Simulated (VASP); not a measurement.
The system is KLu2Al3.

```
K Lu Al
1.0
     6.14682    0.00000    0.00000
    -3.07341    5.32330    0.00000
     0.00000    0.00000    4.95304
K Lu Al
1 2 3
Direct
  0.00000 0.00000 0.00000
  0.33333 0.66667 0.00000
  0.66667 0.33333 0.00000
  0.50000 0.00000 0.50000
  0.50000 0.50000 0.50000
  0.00000 0.50000 0.50000
```

The cell was generated, and may not be a known phase.

```yaml
Program: VASP 6.6.1
Task: relaxation of cell and atoms
Functional: PBE
Potentials_or_basis: VASP PAW PBE potentials, release 64 (K_sv, Lu, Al)
Cutoff: 600 eV
k_mesh: 6 × 6 × 8
Occupations: gaussian, width 0.1 eV
Spin: no spin polarisation
```

At the start: pressure 0.5 GPa; volume 27.01 Å³/atom.

Where does the relaxation end?

Over 6 steps the energy falls by 3.2 meV/atom and the volume is 27.63 Å³/atom (+2.3 %); space group P6/mmm (No. 191, to 0.1 Å) before and after.

The path:
```
step  energy change (eV)  largest force (eV/Å)  pressure (GPa)  volume (Å³)
   1              0.0000                0.0000            0.53       162.07
   2             -0.0149                0.0000            0.19       164.16
   3             -0.0191                0.0000           -0.08       165.97
   4             -0.0191                0.0000           -0.12       166.12
   5             -0.0193                0.0000            0.05       165.60
   6             -0.0193                0.0000            0.01       165.76
```

Final structure:
```
K Lu Al
1.0
     6.24786    0.00000    0.00000
    -3.12393    5.41081    0.00000
     0.00000    0.00000    4.90332
K Lu Al
1 2 3
Direct
  0.00000 0.00000 0.00000
  0.33333 0.66667 0.00000
  0.66667 0.33333 0.00000
  0.50000 0.00000 0.50000
  0.50000 0.50000 0.50000
  0.00000 0.50000 0.50000
```

Cost: the PBE cell relaxation behind this (6 atoms in its input) took 31 min of wall time on one MPI rank of virtual AMD Turin. Launch command: `mpirun -np 1 vasp_std > vasp.out`. The host was shared with other jobs.
